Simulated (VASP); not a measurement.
SbAu (zincblende type):

```
Au Sb
1.0
     0.00000    3.11088    3.11088
     3.11088    0.00000    3.11088
     3.11088    3.11088    0.00000
Au Sb
1 1
Direct
  0.00000 0.00000 0.00000
  0.25000 0.25000 0.25000
```

Base run:

| Property | Result |
| --- | --- |
| Program | VASP 6.6.1 |
| Functional | PBEsol |
| Potentials or basis | VASP PAW PBE potentials, release 64 (Au, Sb) |
| Cutoff | 520 eV |
| k mesh | 10 × 10 × 10 |
| Occupations | fermi-dirac, width 0.08 eV |
| Spin | no spin polarisation |

Its results: band gap on the k mesh zero (bands 8 and 9 overlap by 3.68 eV); pressure -3.4 GPa.

Task: The run is repeated on the same cell with these changes: functional from PBEsol to PBE; cutoff from 520 eV to 400 eV. What comes out?

Result: Band gap on the k mesh zero (bands 8 and 9 overlap by 3.66 eV); pressure -0.3 GPa.

PBE binds less tightly than PBEsol, so the same cell stands under more pressure.

Caveats: spin-orbit coupling is left out, which moves the levels of the heavy elements; the cell stands under tension (at least some runs); the PAW data sets were made with another functional, which shifts forces and pressure a little (at least some runs).

Of two timed runs behind this (inputs of 2 atoms), the shorter needed 44 s of wall time and the longer 64 s, on one MPI rank of Intel Xeon 8481C. Launch command: `mpirun -np 1 vasp_std > vasp.out`. The hosts were shared with other jobs.
